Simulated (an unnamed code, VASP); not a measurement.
One calculation of I, two programs

File INCAR:

```
SYSTEM = I
PREC     = Accurate       ! precision mode
ENCUT    = 520            ! plane-wave cutoff, eV
EDIFF    = 1E-8           ! SCF threshold, eV
ISMEAR   = -1             ! smearing method
SIGMA    = 0.08           ! smearing width, eV
LREAL    = .FALSE.        ! projectors in reciprocal space
LASPH    = .TRUE.         ! aspherical terms in the spheres
NELM     = 60             ! most SCF steps
ALGO     = Normal         ! electronic algorithm
ISIF     = 2              ! what is computed and relaxed
LWAVE    = .FALSE.        ! write WAVECAR
LCHARG   = .FALSE.        ! write CHGCAR
GGA      = PS             ! functional
LEFG     = .TRUE.       
NBANDS   = 10             ! bands
```

File KPOINTS:

```
regular mesh
0
G
  18 18 18
  0 0 0
```

Contents of POSCAR:

```
I
1.0
   -1.5955958068      1.5955958068      4.2071683937
    1.5955958068     -1.5955958068      4.2071683937
    1.5955958068      1.5955958068     -4.2071683937
I
1
Direct
    0.0000000000      0.0000000000      0.0000000000
```

Input for the unnamed code:

```yaml
crystal:
  lattice:
    - [-1.5955958068, 1.5955958068, 4.2071683937]
    - [1.5955958068, -1.5955958068, 4.2071683937]
    - [1.5955958068, 1.5955958068, -4.2071683937]
  atoms:
    - { symbol: I, position: [0.0, 0.0, 0.0] }
kpoints:
  mp_grid: { grid: [18, 18, 18] }
scf:
  occupations: { method: fermi_dirac, width: 0.08 }
hamiltonian:
  xc: pbesol
  pseudopotentials: { kind: paw }
output:
  forces: true
  stress: true
  eigenvalues: true
  efg: { contact_densities: true }
  write_density: true
  write_potential: true
  elf: true
  volumetric_format: npy
```

Change from the starting cell: functional pbesol, volume scaled by 0.96, PAW files.

Alike in both runs: task electric field gradients; functional PBEsol; k mesh 18 × 18 × 18; occupations fermi-dirac, width 0.08 eV; no spin polarisation.

```csv
,VASP,unnamed code
version,VASP 6.6.1,unnamed code
potentials or method,"VASP PAW PBE potentials, release 64 (I)","PAW with the unnamed code's default frozen-core files, scalar-relativistic"
plane-wave cutoff (eV),520,420
valence electrons in the cell,7,17
```

```tsv
	VASP	unnamed code	unnamed code less VASP
pressure (GPa)	-0.5	-0.5	0.00
size of Vzz on the site where it differs most (V/Å²)	778.6	800.1	+21.51
```

VASP's potentials were made for PBE, not for PBEsol. VASP's potentials hold 7 valence electrons a cell and the unnamed code's 17, so a difference there can come from the potentials and not from the codes.

Spin-orbit coupling is off throughout.

Run times:

|  | unnamed code | VASP |
| --- | --- | --- |
| wall time | 18 s | not given |
| run on | 1 thread | 1 core |
| processor | Arm Neoverse V2 | AMD EPYC 9R45 (Zen 5) |
| launch command | `dft run input.yaml --threads 1 --pin off --max-ram 2048MiB --backend cpu --events-out ev --progress --plain --runs-dir out` | `mpirun -np 1 vasp_std > vasp.out` |

Each run was timed once on a host shared with other jobs, which can slow it. A time includes anything else that the run computed. The unnamed code was a development build. These times show the scale of the cost.
